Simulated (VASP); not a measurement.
# BaTiO3 (P1) in VASP: relaxation of cell and atoms with PBEsol

Aim: the relaxation of cell and atoms of BaTiO3 with PBEsol.

All numbers are computed with VASP 6.6.1; they aren't measurements. Logs are shortened: lines on timing, memory, paths and dates and some standing lists are left out, and cuts for length are marked.

## (1) The cell of the first run

The typed cell holds 5 atoms: a = 4.000 Å, b = 4.000 Å, c = 4.018 Å, α = 90.00°, β = 90.00°, γ = 90.00°.

## (2) Relaxation of cell and atoms, PBEsol

Contents of INCAR:

```
SYSTEM = BaTiO3
PREC     = Accurate       ! precision mode
ENCUT    = 600            ! plane-wave cutoff, eV
EDIFF    = 1E-7           ! SCF threshold, eV
ISMEAR   = -1             ! smearing method
SIGMA    = 0.05           ! smearing width, eV
LREAL    = .False.        ! projectors in reciprocal space
LASPH    = .True.         ! aspherical terms in the spheres
NELM     = 120            ! most SCF steps
ALGO     = Normal         ! electronic algorithm
ISIF     = 3              ! what is computed and relaxed
LWAVE    = .False.        ! write WAVECAR
LCHARG   = .False.        ! write CHGCAR
GGA      = PS             ! functional
IBRION   = 2              ! ionic algorithm
NSW      = 60             ! ionic steps
EDIFFG   = -0.01          ! ionic threshold
GGA_COMPAT= .False.      
NELMIN   = 4
```

Contents of KPOINTS:

```
regular mesh
0
Gamma
  7 7 7
  0 0 0
```

Contents of POSCAR:

```
BaTiO3
1.0
    3.9998000000      0.0000000000      0.0000000000
    0.0000000000      3.9998000000      0.0000000000
    0.0000000000      0.0000000000      4.0180000000
Ba Ti O
1 1 3
Direct
    0.9955672000      0.9906407400      0.0035034300
    0.5025366900      0.4919233700      0.4687657700
    0.4792189400      0.5143238900      0.0064065200
    0.5027309200      0.0032990000      0.5093824900
    0.0199462600      0.4998130000      0.5399418000
```

Potentials or basis: VASP PAW PBE potentials, release 64 (Ba_sv, Ti_sv, O).

Launch:

```console
$ cat potpaw_PBE.64/Ba_sv/POTCAR potpaw_PBE.64/Ti_sv/POTCAR potpaw_PBE.64/O/POTCAR > POTCAR
$ mpirun -np 1 vasp_std > vasp.out
```

OUTCAR:

```text
SYSTEM = BaTiO3
   PREC = Accurate
   ENCUT = 600
   EDIFF = 1E-7
   ISMEAR = -1
   LREAL = .False.
   LASPH = .True.
   NELM = 120
   ISIF = 3
   GGA = PS
   IBRION = 2
   NSW = 60
   EDIFFG = -0.01
   NELMIN = 4

 ion  position               nearest neighbor table
   1  0.996  0.991  0.004-   5 2.71   3 2.72   5 2.76   4 2.80   3 2.81   4 2.83   4 2.84   3 2.85
                             4 2.87   5 2.92   3 2.94   5 2.97   2 3.37   2 3.38   2 3.40   2 3.41
   2  0.503  0.492  0.469-   3 1.86   5 1.95   4 1.96   4 2.05   5 2.09   3 2.16   1 3.37   1 3.38
                             1 3.40   1 3.41   1 3.53   1 3.54   1 3.56   1 3.57
   3  0.479  0.514  0.006-   2 1.86   2 2.16   1 2.72   1 2.81   1 2.85   1 2.94
   4  0.503  0.003  0.509-   2 1.96   2 2.05   1 2.80   1 2.83   1 2.84   1 2.87
   5  0.020  0.500  0.540-   2 1.95   2 2.09   1 2.71   1 2.76   1 2.92   1 2.97

  LATTYP: Found a simple tetragonal cell.
 ALAT       =     3.9998000000
 C/A-ratio  =     1.0045502275

  Lattice vectors:

 A1 = (   3.9998000000,   0.0000000000,   0.0000000000)
 A2 = (   0.0000000000,   3.9998000000,   0.0000000000)
 A3 = (   0.0000000000,   0.0000000000,   4.0180000000)

Analysis of symmetry for initial positions (statically):
=====================================================================
 Subroutine PRICEL returns:
 Original cell was already a primitive cell.

 Routine SETGRP: Setting up the symmetry group for a
 simple tetragonal supercell.

 Subroutine GETGRP returns: Found  1 space group operations
 (whereof  1 operations were pure point group operations)
 out of a pool of 16 trial point group operations.

The static configuration has the point symmetry C_1 .

Analysis of symmetry for dynamics (positions and initial velocities):
=====================================================================
 Subroutine PRICEL returns:
 Original cell was already a primitive cell.

 Routine SETGRP: Setting up the symmetry group for a
 simple tetragonal supercell.

 Subroutine GETGRP returns: Found  1 space group operations
 (whereof  1 operations were pure point group operations)
 out of a pool of 16 trial point group operations.

The dynamic configuration has the point symmetry C_1 .

 Subroutine INISYM returns: Found  1 space group operations
 (whereof  1 operations are pure point group operations),
 and found     1 'primitive' translations
[... 113 lines left out ...]
   NUPDOWN=      -1.0000    fix difference up-down
   EMIN   =  10.00;   EMAX   =-10.00  energy-range for DOS
   EFERMI =   0.00;   METHOD = LEGACY
   ISMEAR =    -1;   SIGMA  =   0.05  broadening in eV -4-tet -1-fermi 0-gaus
   EFERMI_NEDOS =   21; number of points for ismear=-14 and -15
   IALGO  =     38    algorithm
   IMIX   =      4    mixing-type and parameters
     AMIX     =   0.40;   BMIX     =  1.00
     AMIX_MAG =   1.60;   BMIX_MAG =  1.00
  volume/ion in A,a.u.               =      12.86        86.76
  Fermi-wavevector in a.u.,A,eV,Ry     =   1.397653  2.641181 26.578078  1.953434
  Thomas-Fermi vector in A             =   2.520888
   LORBIT       =      0    0 simple, 1 ext, 2 COOP (PROOUT), +10 PAW based schemes
   GGA     = PS    functional components
   LHFCALC =     F    Hartree Fock is set to
   AEXX    =    0.0000 exact exchange contribution
   IVDW    =     0    specifies the selected vdW correction
   LEPSILON=     F    determine dielectric tensor
   LRPA    =     F    only Hartree local field effects (RPA)
 conjugate gradient relaxation of ions
 non-spin polarized calculation
  energy-cutoff  :      600.00
  volume of cell :       64.28
 maximum number of plane-waves:      2174
   NGX = 15   NGY = 15   NGZ = 17

--------------------------------------- Ionic step        1  -------------------------------------------

 number of electron      39.9999997 magnetization

 Free energy of the ion-electron system (eV)
  ---------------------------------------------------
  ext. energy  EPLUGINS =         0.00000000
  ---------------------------------------------------
  free energy    TOTEN  =       -41.82163777 eV

  energy without entropy =      -41.82163777  energy(sigma->0) =      -41.82163777

------------------------ aborting loop because EDIFF is reached ----------------------------------------

  FORCE on cell =-STRESS in cart. coord.  units (eV):
  Direction    XX          YY          ZZ          XY          YZ          ZX
  --------------------------------------------------------------------------------------
  -------------------------------------------------------------------------------------
  Total       -0.9143141     -0.6035771     -0.2269111     -0.0459785      0.2508230      0.0268311
  in kB      -22.7886980    -15.0437763     -5.6556151     -1.1459855      6.2516051      0.6687478
  external PRESSURE =     -14.4960298 kB  Pullay stress =       0.0000000 kB
[... 98 lines left out ...]
  FREE ENERGIE OF THE ION-ELECTRON SYSTEM (eV)
  ---------------------------------------------------
  free  energy   TOTEN  =       -41.9791492576 eV

  energy  without entropy=      -41.9791492575  energy(sigma->0) =      -41.97914926

[... ionic steps 4 to 23 ...]

--------------------------------------- Ionic step       24  -------------------------------------------

 number of electron      39.9999998 magnetization

------------------------ aborting loop because EDIFF is reached ----------------------------------------
[... 73 lines left out ...]
--------------------------------------- Ionic step       26  -------------------------------------------

 number of electron      39.9999998 magnetization

 Free energy of the ion-electron system (eV)
  ---------------------------------------------------
  ext. energy  EPLUGINS =         0.00000000
  ---------------------------------------------------
  free energy    TOTEN  =       -42.01484188 eV

  energy without entropy =      -42.01484188  energy(sigma->0) =      -42.01484188

 E-fermi :   4.7562     XC(G=0): -11.4961

 val. band max:        3.5704670350   @ k =   0.4286   0.4286   0.4286
 cond. band min:       5.8855349106   @ k =   0.0000   0.0000   0.0000
 fundamental gap:      2.3150678755
 Fermi energy:         4.7561564376

 k-point     1 :       0.0000    0.0000    0.0000
  band No.  band energies     occupation
      1     -52.4406      2.00000
      2     -28.8083      2.00000
      3     -28.8046      2.00000
      4     -28.7983      2.00000
      5     -21.1167      2.00000
      6     -13.1276      2.00000
[... 637 lines left out ...]
     23       7.7069      0.00000
     24       8.6634      0.00000

 [... further k-points ...]
[... 5 lines left out ...]
  --------------------------------------------------------------------------------------
  -------------------------------------------------------------------------------------
  Total        0.0130598      0.0000615      0.0040241     -0.0012812      0.0041110     -0.0000817
  in kB        0.3259542      0.0015358      0.1004369     -0.0319776      0.1026038     -0.0020380
  external PRESSURE =       0.1426423 kB  Pullay stress =       0.0000000 kB
[... 20 lines left out ...]
  FREE ENERGIE OF THE ION-ELECTRON SYSTEM (eV)
  ---------------------------------------------------
  free  energy   TOTEN  =       -42.0148418806 eV

  energy  without entropy=      -42.0148418806  energy(sigma->0) =      -42.01484188

 reached required accuracy - stopping structural energy minimisation
```

OSZICAR:

```text
N       E                     dE             d eps       ncg     rms          rms(c)
DAV:   1     0.484061876101E+03    0.48406E+03   -0.23196E+04  8256   0.200E+03
DAV:   2     0.455075398156E+01   -0.47951E+03   -0.47231E+03  9896   0.520E+02
DAV:   3    -0.495790385884E+02   -0.54130E+02   -0.52431E+02 11952   0.157E+02
[... 267 lines left out ...]
       N       E                     dE             d eps       ncg     rms          rms(c)
DAV:   1    -0.420148128105E+02    0.13077E-04   -0.68986E-03  8776   0.930E-01    0.194E-02
DAV:   2    -0.420148438041E+02   -0.30994E-04   -0.37524E-04  8616   0.147E-01    0.121E-02
DAV:   3    -0.420148425137E+02    0.12903E-05   -0.16933E-05 11752   0.291E-02    0.652E-03
DAV:   4    -0.420148418776E+02    0.63618E-06   -0.32573E-06 11184   0.155E-02    0.267E-03
DAV:   5    -0.420148418806E+02   -0.30627E-08   -0.59717E-07 10792   0.673E-03
  26 F= -.42014842E+02 E0= -.42014842E+02  d E =-.159030E-04
```

CONTCAR:

```text
BaTiO3
   1.00000000000000
     3.9972791416547175    0.0048812435307370    0.0045733189658876
     0.0049377483437132    4.0094970205366733    0.0052307353654426
     0.0047248862219364    0.0052359651872449    4.0053179395991680
  Ba              Ti              O
     1     1     3
Direct
     0.9945316485632930    0.9937710776461568    0.9995672413229683
     0.4833894495613679    0.4811427182409748    0.4874897618258805
     0.5052767226338291    0.5056906832798195    0.0185524209146885
     0.5051043236351432    0.0135150473825949    0.5108600892508989
     0.0116978656063604    0.5058804734504612    0.5115304966855635

  0.00000000E+00  0.00000000E+00  0.00000000E+00
  0.00000000E+00  0.00000000E+00  0.00000000E+00
  0.00000000E+00  0.00000000E+00  0.00000000E+00
  0.00000000E+00  0.00000000E+00  0.00000000E+00
  0.00000000E+00  0.00000000E+00  0.00000000E+00
```

Wall time 83 min (1 thread of Oxide Virtual Turin-like, shared host); peak memory 0.43 GiB.

Results:

* Free energy: -42.0148 eV
* Relaxed volume: 12.84 Å³/atom
* Relaxed cell: a = 3.997 Å, b = 4.010 Å, c = 4.005 Å, α = 89.85°, β = 89.87°, γ = 89.86°
* Space group after relaxing (to 0.1 Å): R3m (No. 160)
* Energy gained by relaxing: 38.6 meV/atom
* Ionic steps: 26
* Pressure after relaxing: 0.0 GPa
* Largest force after relaxing: 0.007 eV/Å
* Band gap on the k mesh: 2.31 eV (least direct gap 2.63 eV)

Forces in eV/Å, atoms in the order of the input:
```
Ba   0.003 -0.001  0.002
Ti  -0.006  0.003 -0.002
O   -0.002  0.000 -0.001
O   -0.001 -0.003  0.003
O    0.006  0.001 -0.002
```

The path:
| step | energy change (eV) | largest force (eV/Å) | pressure (GPa) | volume (Å³) |
| --- | --- | --- | --- | --- |
| 1 | 0.0000 | 1.3145 | -1.45 | 64.28 |
| 2 | -0.1444 | 0.5424 | 2.11 | 63.20 |
| 3 | -0.1575 | 0.3414 | 3.71 | 62.76 |
| 4 | -0.1635 | 0.4165 | -3.35 | 65.23 |
| 5 | -0.1804 | 0.2296 | -0.23 | 64.07 |
| 6 | -0.1855 | 0.1655 | -0.14 | 64.07 |
| 7 | -0.1893 | 0.0493 | 0.05 | 64.08 |
| 8 | -0.1913 | 0.0458 | 0.07 | 64.13 |
| 9 | -0.1913 | 0.0506 | 0.08 | 64.14 |
| 10 | -0.1916 | 0.0330 | -0.19 | 64.23 |
| 11 | -0.1916 | 0.0370 | -0.26 | 64.25 |
| 12 | -0.1918 | 0.0343 | -0.17 | 64.22 |
| 13 | -0.1920 | 0.0309 | 0.08 | 64.14 |
| 14 | -0.1920 | 0.0364 | 0.12 | 64.12 |
| 15 | -0.1922 | 0.0369 | 0.11 | 64.14 |
| 16 | -0.1924 | 0.0391 | 0.02 | 64.21 |
| 17 | -0.1925 | 0.0405 | -0.02 | 64.24 |
| 18 | -0.1927 | 0.0335 | -0.04 | 64.26 |
| 19 | -0.1929 | 0.0266 | -0.08 | 64.31 |
| 20 | -0.1930 | 0.0279 | 0.02 | 64.27 |
| 21 | -0.1930 | 0.0298 | 0.11 | 64.23 |
| 22 | -0.1931 | 0.0105 | -0.05 | 64.26 |
| 23 | -0.1931 | 0.0111 | -0.10 | 64.27 |
| 24 | -0.1932 | 0.0103 | -0.04 | 64.23 |
| 25 | -0.1932 | 0.0125 | 0.01 | 64.20 |
| 26 | -0.1932 | 0.0067 | 0.01 | 64.19 |

Final structure:
```xyz
5
Lattice="3.9973 0.0049 0.0046 0.0049 4.0095 0.0052 0.0047 0.0052 4.0053" Properties=species:S:1:pos:R:3 pbc="T T T"
Ba    3.9850    3.9946    4.0133
Ti    1.9369    1.9341    1.9573
O     2.0223    2.0301    0.0793
O     2.0215    0.0593    2.0485
O     0.0517    2.0311    2.0515
```

Caveat: the PAW data sets were made with another functional, which shifts forces and pressure a little; spin-orbit coupling is left out, which moves the levels of the heavy elements.
